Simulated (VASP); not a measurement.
# Ag (Fm-3m) in VASP: single point with PBE

Aim: the single point of Ag with PBE.

Program: VASP 6.6.1. These are calculated values, not measurements. Logs are shortened: lines on timing, memory, paths and dates and some standing lists are left out, and cuts for length are marked.

## Step 1: The cell of the first run

Symmetry: Fm-3m, No. 225, cubic system. Conventional cell: a = 4.147 Å, b = 4.147 Å, c = 4.147 Å, α = 90.00°, β = 90.00°, γ = 90.00°. Ag (site symmetry m-3m) has 12 Ag at 2.93 Å within 3.9 Å.

## Step 2: Single point, PBE

The input, POSCAR:

```
Ag
1.0
    0.0000000000      2.0733989397      2.0733989397
    2.0733989397      0.0000000000      2.0733989397
    2.0733989397      2.0733989397      0.0000000000
Ag
1
Direct
    0.0000000000      0.0000000000      0.0000000000
```

The input, INCAR.step1:

```
PREC = Accurate
ENCUT = 400
EDIFF = 1E-6
ISMEAR = 0
SIGMA = 0.05
LREAL = F
LASPH = T
NELM = 120
ALGO = Normal
ISIF = 2
LWAVE = F
LCHARG = T
LMAXMIX = 4
GGA = PE
NBANDS = 12
GGA_COMPAT = F
NEDOS = 2001
LORBIT = 11
```

The input, KPOINTS.step1:

```
Automatic mesh
0
Gamma
  18 18 18
```

The input, INCAR.step2:

```
PREC = Accurate
ENCUT = 400
EDIFF = 1E-6
ISMEAR = -5
SIGMA = 0.05
LREAL = F
LASPH = T
NELM = 120
ALGO = Normal
ISIF = 2
LWAVE = F
LCHARG = F
LMAXMIX = 4
GGA = PE
LORBIT = 11
NEDOS = 1001
ICHARG = 11
GGA_COMPAT = F
```

The input, KPOINTS.step2:

```
Automatic mesh
0
Gamma
  27 27 27
```

Potentials or basis: VASP PAW PBE potentials, release 64 (Ag).

On the command line:

```
$ cat potpaw_PBE.64/Ag/POTCAR > POTCAR
$ cp INCAR.step1 INCAR
$ cp KPOINTS.step1 KPOINTS
$ mpirun -np 1 vasp_std > vasp.out
$ cp INCAR.step2 INCAR
$ cp KPOINTS.step2 KPOINTS
$ mpirun -np 1 vasp_std > vasp.out
```

OUTCAR:

```text
PREC = Accurate
   ENCUT = 400
   EDIFF = 1E-6
   ISMEAR = -5
   LREAL = F
   LASPH = T
   NELM = 120
   ISIF = 2
   GGA = PE
   LORBIT = 11
   ICHARG = 11

 ion  position               nearest neighbor table
   1  0.000  0.000  0.000-

  LATTYP: Found a face centered cubic cell.
 ALAT       =     4.1467978794

  Lattice vectors:

 A1 = (   0.0000000000,   2.0733989397,   2.0733989397)
 A2 = (   2.0733989397,   0.0000000000,   2.0733989397)
 A3 = (   2.0733989397,   2.0733989397,   0.0000000000)

Analysis of symmetry for initial positions (statically):
=====================================================================
 Subroutine PRICEL returns:
 Original cell was already a primitive cell.

 Routine SETGRP: Setting up the symmetry group for a
 face centered cubic supercell.

 Subroutine GETGRP returns: Found 48 space group operations
 (whereof 48 operations were pure point group operations)
 out of a pool of 48 trial point group operations.

The static configuration has the point symmetry O_h .

Analysis of symmetry for dynamics (positions and initial velocities):
=====================================================================
 Subroutine PRICEL returns:
 Original cell was already a primitive cell.

 Routine SETGRP: Setting up the symmetry group for a
 face centered cubic supercell.

 Subroutine GETGRP returns: Found 48 space group operations
 (whereof 48 operations were pure point group operations)
 out of a pool of 48 trial point group operations.

The dynamic configuration has the point symmetry O_h .

 Subroutine INISYM returns: Found 48 space group operations
 (whereof 48 operations are pure point group operations),
 and found     1 'primitive' translations

----------------------------------------------------------------------------------------

                                     Primitive cell

  volume of cell :      17.8270

  direct lattice vectors                    reciprocal lattice vectors
     0.000000000  2.073398940  2.073398940    -0.241149926  0.241149926  0.241149926
     2.073398940  0.000000000  2.073398940     0.241149926 -0.241149926  0.241149926
     2.073398940  2.073398940  0.000000000     0.241149926  0.241149926 -0.241149926

  length of vectors
     2.932228901  2.932228901  2.932228901     0.417683923  0.417683923  0.417683923

  position of ions in fractional coordinates (direct lattice)
     0.000000000  0.000000000  0.000000000

  ion indices of the primitive-cell ions
   primitive index   ion index
                 1           1

----------------------------------------------------------------------------------------

 KPOINTS: Automatic mesh

Automatic generation of k-mesh.
 Grid dimensions read from file:
 generate k-points for:   27   27   27

 Generating k-lattice:

  Cartesian coordinates                     Fractional coordinates (reciprocal lattice)
    -0.008931479  0.008931479  0.008931479     0.037037037  0.000000000  0.000000000
     0.008931479 -0.008931479  0.008931479     0.000000000  0.037037037  0.000000000
     0.008931479  0.008931479 -0.008931479     0.000000000  0.000000000  0.037037037

  Length of vectors
     0.015469775  0.015469775  0.015469775

  Shift w.r.t. Gamma in fractional coordinates (k-lattice)
     0.000000000  0.000000000  0.000000000

 TETIRR: Found   2653 inequivalent tetrahedra from   118098

 Subroutine IBZKPT returns following result:
 ===========================================

 Found    560 irreducible k-points:

 Following reciprocal coordinates:
            Coordinates               Weight
  0.000000  0.000000  0.000000      1.000000
  0.037037  0.000000  0.000000      8.000000
  0.074074  0.000000  0.000000      8.000000
  0.111111  0.000000  0.000000      8.000000
  0.148148  0.000000  0.000000      8.000000
  0.185185  0.000000  0.000000      8.000000
[... 16 lines left out ...]
  0.333333  0.037037  0.000000     24.000000
  0.370370  0.037037  0.000000     24.000000
 [... further k-points ...]
   k-points           NKPTS =    560   k-points in BZ     NKDIM =    560   number of bands    NBANDS=      9
   number of dos      NEDOS =   1001   number of ions     NIONS =      1
   total plane-waves  NPLWV =   8000
   dimension x,y,z NGX =    20 NGY =   20 NGZ =   20
   dimension x,y,z NGXF=    40 NGYF=   40 NGZF=   40
   ions per type =               1
   NGX,Y,Z   is equivalent  to a cutoff of  11.34, 11.34, 11.34 a.u.
   NGXF,Y,Z  is equivalent  to a cutoff of  22.68, 22.68, 22.68 a.u.
 SYSTEM =  unknown system
   PREC   = accura    normal or accurate (medium, high low for compatibility)
   ISTART =      0    job   : 0-new  1-cont  2-samecut
   ICHARG =     11    charge: 1-file 2-atom 10-const
   ISPIN  =      1    spin polarized calculation?
   LNONCOLLINEAR =      F non collinear calculations
   LSORBIT =      F    spin-orbit coupling
   LASPH  =      T    aspherical Exc in radial PAW
   ENCUT  =  400.0 eV  29.40 Ry    5.42 a.u.   4.78  4.78  4.78*2*pi/ulx,y,z
   NELM   =    120;   NELMIN=  2; NELMDL=  0     # of ELM steps
   EDIFF  = 0.1E-05   stopping-criterion for ELM
   LREAL  =      F    real-space projection
   EDIFFG = 0.1E-04   stopping-criterion for IOM
   NSW    =      0    number of steps for IOM
   IBRION =     -1    ionic relax: 0-MD 1-quasi-New 2-CG
   NFREE  =      0    steps in history (QN), initial steepest desc. (CG)
   ISIF   =      2    stress and relaxation
   ISYM   =      2    0-nonsym 1-usesym 2-fastsym
   POTIM  = 0.5000    time-step for ionic-motion
   TEBEG  =    0.0;   TEEND  =   0.0 temperature during run
   PSTRESS=    0.0 pullay stress
   NELECT =      11.0000    total number of electrons
   NUPDOWN=      -1.0000    fix difference up-down
   EMIN   =  10.00;   EMAX   =-10.00  energy-range for DOS
   EFERMI =   0.00;   METHOD = LEGACY
   ISMEAR =    -5;   SIGMA  =   0.05  broadening in eV -4-tet -1-fermi 0-gaus
   EFERMI_NEDOS =   21; number of points for ismear=-14 and -15
   IALGO  =     38    algorithm
   IMIX   =      4    mixing-type and parameters
     AMIX     =   0.40;   BMIX     =  1.00
     AMIX_MAG =   1.60;   BMIX_MAG =  1.00
  volume/ion in A,a.u.               =      17.83       120.30
  Fermi-wavevector in a.u.,A,eV,Ry     =   1.393733  2.633773 26.429196  1.942491
  Thomas-Fermi vector in A             =   2.517350
   LORBIT       =     11    0 simple, 1 ext, 2 COOP (PROOUT), +10 PAW based schemes
   GGA     = PE    functional components
   LHFCALC =     F    Hartree Fock is set to
   AEXX    =    0.0000 exact exchange contribution
   IVDW    =     0    specifies the selected vdW correction
   LEPSILON=     F    determine dielectric tensor
   LRPA    =     F    only Hartree local field effects (RPA)
 non-spin polarized calculation
 Fermi weights with tetrahedron method with Bloechl corrections
  energy-cutoff  :      400.00
  volume of cell :       17.83
 maximum number of plane-waves:       334

 number of electron      10.9999990 magnetization

 Free energy of the ion-electron system (eV)
  ---------------------------------------------------
  ext. energy  EPLUGINS =         0.00000000
  ---------------------------------------------------
  free energy    TOTEN  =        -2.71775077 eV

  energy without entropy =       -2.71775077  energy(sigma->0) =       -2.71775077

 E-fermi :   7.8690     XC(G=0): -11.9457

 val. band max:        7.8399449941   @ k =  -0.3333   0.1852   0.0741
 cond. band min:       7.8501643412   @ k =   0.4444   0.4074   0.0370
 fundamental gap:      0.0102193471
 Fermi energy:         7.8689676986

 k-point     1 :       0.0000    0.0000    0.0000
  band No.  band energies     occupation
      1       0.3800      2.00000
      2       3.1760      2.00000
      3       3.1760      2.00000
      4       3.1760      2.00000
      5       4.1309      2.00000
      6       4.1309      2.00000
      7      23.7483      0.00000
      8      27.0623      0.00000
      9      27.0623      0.00000

 k-point     2 :       0.0370    0.0000    0.0000
  band No.  band energies     occupation
      1       0.4216      2.00000
      2       3.1666      2.00000
      3       3.1873      2.00000
      4       3.1873      2.00000
      5       4.1265      2.00000
      6       4.1265      2.00000
      7      23.7550      0.00000
      8      26.6492      0.00000
      9      27.0740      0.00000

 k-point     3 :       0.0741    0.0000    0.0000
  band No.  band energies     occupation
      1       0.5448      2.00000
      2       3.1411      2.00000
      3       3.2195      2.00000
      4       3.2195      2.00000
      5       4.1151      2.00000
      6       4.1151      2.00000
      7      23.7260      0.00000
      8      25.7361      0.00000
      9      27.1048      0.00000

 k-point     4 :       0.1111    0.0000    0.0000
  band No.  band energies     occupation
      1       0.7432      2.00000
      2       3.1083      2.00000
      3       3.2664      2.00000
      4       3.2664      2.00000
      5       4.1030      2.00000
      6       4.1030      2.00000
      7      23.3952      0.00000
      8      24.9054      0.00000
      9      27.1420      0.00000
[... 205 lines left out ...]
 k-point    22 :       0.2963    0.0370    0.0000
  band No.  band energies     occupation
      1       1.8281      2.00000
      2       3.3210      2.00000
      3       3.3582      2.00000
      4       3.7179      2.00000
      5       4.3935      2.00000
      6       4.4324      2.00000
      7      17.3681      0.00000
      8      23.9814      0.00000
      9      25.7457      0.00000

 k-point    23 :       0.3333    0.0370    0.0000
  band No.  band energies     occupation
      1       1.8447      2.00000
      2       3.2802      2.00000
      3       3.3189      2.00000
      4       4.1131      2.00000
      5       4.5523      2.00000
      6       4.7251      2.00000
      7      15.9874      0.00000
      8      23.7148      0.00000
      9      25.5046      0.00000

 k-point    24 :       0.3704    0.0370    0.0000
  band No.  band energies     occupation
      1       1.8204      2.00000
      2       3.2343      2.00000
      3       3.2756      2.00000
      4       4.3835      2.00000
      5       4.6671      2.00000
      6       5.3021      2.00000
      7      14.6589      0.00000
      8      23.4574      0.00000
      9      25.2830      0.00000

 [... further k-points ...]
[... 5 lines left out ...]
  --------------------------------------------------------------------------------------
  -------------------------------------------------------------------------------------
  Total       -0.0473077     -0.0473077     -0.0473077      0.0000000     -0.0000000     -0.0000000
  in kB       -4.2517120     -4.2517120     -4.2517120      0.0000000     -0.0000000     -0.0000000
  external PRESSURE =      -4.2517120 kB  Pullay stress =       0.0000000 kB

 VOLUME and BASIS-vectors are now :
 -----------------------------------------------------------------------------
  energy-cutoff  :      400.00
  volume of cell :       17.83
      direct lattice vectors                 reciprocal lattice vectors
     0.000000000  2.073398940  2.073398940    -0.241149926  0.241149926  0.241149926
     2.073398940  0.000000000  2.073398940     0.241149926 -0.241149926  0.241149926
     2.073398940  2.073398940  0.000000000     0.241149926  0.241149926 -0.241149926

 POSITION                                       TOTAL-FORCE (eV/Angst)
 -----------------------------------------------------------------------------------
      0.00000      0.00000      0.00000        -0.000000     -0.000000     -0.000000
 -----------------------------------------------------------------------------------
    total drift:                               -0.000000      0.000000      0.000000

  FREE ENERGIE OF THE ION-ELECTRON SYSTEM (eV)
  ---------------------------------------------------
  free  energy   TOTEN  =        -2.7177507684 eV

  energy  without entropy=       -2.7177507684  energy(sigma->0) =       -2.71775077

 total charge

# of ion       s       p       d       tot
------------------------------------------
    1        0.408   0.272   9.157   9.837
```

Wall time 82 s (1 thread of Intel Xeon 8259CL, shared host); peak memory 0.18 GiB.

What came out:

```yaml
Valence_electrons_inside_the_program's_atomic_spheres: Ag 9.84
```

Levels at points of the mesh, in eV from the Fermi level:
```
           k point  band 4  band 5  band 6  band 7  band 8  band 9
(0.00, 0.00, 0.00)   -4.69   -3.74   -3.74   15.88   19.19   19.19
```
